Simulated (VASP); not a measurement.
Set up this calculation in VASP 6.6.1, as the native input.

```
Task                   : single point
Functional             : PBEsol
Potentials or basis    : VASP PAW PBE potentials, release 64 (S, Mg)
Cutoff                 : 600 eV
k mesh                 : 6 × 6 × 6
Occupations            : gaussian, width 0.01 eV
Spin                   : no spin polarisation
Dipole correction      : no
Further INCAR settings : ALGO = Normal; EDIFF = 1e-06; NBANDS = 11
```

The structure of MgS lies in POSCAR:

```
MgS
1.0
    0.0000000000      2.8331200468      2.8331200468
    2.8331200468      0.0000000000      2.8331200468
    2.8331200468      2.8331200468      0.0000000000
S Mg
1 1
Direct
    0.2500000000      0.2500000000      0.2500000000
    0.0000000000      0.0000000000      0.0000000000
```

One way to write it, as run:

INCAR

```
PREC = Accurate
ENCUT = 600
EDIFF = 1E-6
ISMEAR = 0
SIGMA = 0.01
LREAL = F
LASPH = T
NELM = 120
ALGO = Normal
ISIF = 2
LWAVE = F
LCHARG = F
GGA = PS
NBANDS = 11
GGA_COMPAT = F
```

KPOINTS

```
Automatic mesh
0
Gamma
  6 6 6
```

Potentials or basis: VASP PAW PBE potentials, release 64 (S, Mg).

Run with:

```bash
$ cat potpaw_PBE.64/S/POTCAR potpaw_PBE.64/Mg/POTCAR > POTCAR
$ mpirun -np 1 vasp_std > vasp.out
```

Results of the run:

| Property | Result |
| --- | --- |
| Pressure | -0.5 GPa |
| Band gap on the k mesh | 3.28 eV |

Caveat: the PAW data sets were made with another functional, which shifts forces and pressure a little.

Run time: 7.7 s on 1 thread of Intel(R) Xeon(R) Processor (Emerald Rapids), on a shared host, peak memory 0.17 GiB.
